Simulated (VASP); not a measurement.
## RaSi2: single point with PBEsol

Crystal: RaSi2.

```
Ra Si
1.0
     0.00000    3.65108    3.65108
     3.65108    0.00000    3.65108
     3.65108    3.65108    0.00000
Ra Si
1 2
Direct
  0.00000 0.00000 0.00000
  0.25000 0.25000 0.25000
  0.75000 0.75000 0.75000
```

```json
{"Program": "VASP 6.6.1", "Task": "single point", "Functional": "PBEsol", "Potentials or basis": "VASP PAW PBE potentials, release 64 (Ra_sv, Si)", "Cutoff": "500 eV", "k mesh": "8 × 8 × 8", "Occupations": "gaussian, width 0.05 eV", "Spin": "no spin polarisation"}
```

```yaml
Pressure: 0.6 GPa
Band_gap_on_the_k_mesh: zero (bands 9 and 10 overlap by 0.42 eV)
```

Levels at points of the mesh, in eV from the Fermi level:
```tsv
k point	band 6	band 7	band 8	band 9	band 10	band 11	band 12	band 13
(0.00, 0.00, 0.00)	-5.08	-1.80	-1.80	-1.80	1.90	1.90	1.90	2.88
(0.50, 0.00, 0.00)	-5.29	-1.14	-1.14	0.10	0.20	0.86	0.86	4.01
(0.50, 0.50, 0.00)	-5.32	-2.78	-0.25	-0.25	1.43	1.43	2.66	2.70
```

Run time: 41 s on 1 thread of Intel Xeon 8259CL, on a shared host, peak memory 0.27 GiB.

Caveat: the PAW data sets were made with another functional, which shifts forces and pressure a little; spin-orbit coupling is left out, which moves the levels of the heavy elements.
